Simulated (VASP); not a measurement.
Input of a VASP 6.6.1 run:

File INCAR:

```
SYSTEM = WSe2
  PREC = Accurate
  ENCUT = 400
  EDIFF = 1E-6
  ISMEAR = 0
  SIGMA = 0.04
  LREAL = .FALSE.
  LASPH = .TRUE.
  NELM = 120
  ALGO = Normal
  ISIF = 2
  LWAVE = .FALSE.
  LCHARG = .FALSE.
  LDIPOL = .TRUE.
  IDIPOL = 3
  DIPOL = 0.5 0.5 0.606
  GGA = PS
  NBANDS = 20
  GGA_COMPAT = .FALSE.
  NELMDL = -8
```

Contents of KPOINTS:

```
Automatic mesh
0
G
  12 12 1
  0 0 0
```

Contents of POSCAR:

```
WSe2
1.0
    3.2702227998      0.0000000000      0.0000000000
   -1.6351113999      2.8320960206      0.0000000000
    0.0000000000      0.0000000000     25.5484903966
Se W
2 1
Direct
    0.3333333333      0.6666666667      0.5384411179
    0.3333333333      0.6666666667      0.6729536106
    0.6666666667      0.3333333333      0.6076513270
```

Potentials or basis: VASP PAW PBE potentials, release 64 (Se, W_sv).

Launch:

```sh
$ cat potpaw_PBE.64/Se/POTCAR potpaw_PBE.64/W_sv/POTCAR > POTCAR
$ mpirun -np 1 vasp_std > vasp.out
```

Predict the largest force.

1.337 eV/Å.

Predict the band gap on the k mesh.

1.51 eV (least direct gap 1.79 eV).

Forces on the atoms (eV/Å):
```
Se   0.000  0.000  1.337
Se   0.000  0.000 -0.001
W    0.000  0.000 -1.336
```

Caveat: the PAW data sets were made with another functional, which shifts forces and pressure a little; spin-orbit coupling is left out, which moves the levels of the heavy elements.

Run time: the PBEsol single point behind this (3 atoms in its input) took 1.7 min of wall time on one MPI rank of Intel Xeon 8481C. The host was shared with other jobs.
